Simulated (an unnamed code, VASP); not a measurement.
## One calculation of Ta, two programs

```
Ta
1.0
    -1.65939    1.65939   -1.65939
    -1.65939   -1.65939    1.65939
     0.00000    6.99113    6.99113
Ta
4
Direct
  0.00000 0.00000 0.83075
  0.50000 0.50000 0.11868
  0.00000 0.00000 0.35604
  0.50000 0.50000 0.59339
```

Alike in both runs: task single point; functional PBE; k mesh 22 × 22 × 7; occupations gaussian, width 0.15 eV; no spin polarisation.

```csv
,VASP,unnamed code
version,VASP 6.6.1,unnamed code
potentials or method,"VASP PAW PBE potentials, release 64 (Ta_pv)","scalar-relativistic, plane waves, PAW"
plane-wave cutoff (eV),500,420
valence electrons in the cell,44,52
```

The unnamed code gave:

```
gap on the k mesh at the Fermi level (eV)                     : none
pressure (GPa)                                                : -6.2
traceless stress, the component that is largest in VASP (GPa) : -2.98
rms of the force components (eV/Å)                            : 0.463
```

**Question.** Estimate VASP's values.

**Answer.** gap on the k mesh at the Fermi level (eV): none; pressure (GPa): -6.2; traceless stress, the component that is largest in VASP (GPa): -2.97; rms of the force components (eV/Å): 0.463.

Atom by atom the forces differ by 0.002 eV/Å (rms over components). A gap of «none» marks a metal or a gap that the smearing closes. VASP's potentials hold 44 valence electrons a cell and the unnamed code's 52, so a difference there can come from the potentials and not from the codes.

Neither program's run includes spin-orbit coupling.

Time and hardware:

- unnamed code: 51 s of wall time on 2 threads of an Intel Xeon at 2.5 GHz (Skylake/Cascade Lake), started by `dft run input.yaml --threads 2 --pin off --max-ram 5120MiB --backend cpu --events-out ev --progress --plain --runs-dir out`.

Each run was timed once on a shared host, so it is rough. A run may also have computed things that aren't shown. The unnamed code was a development build.
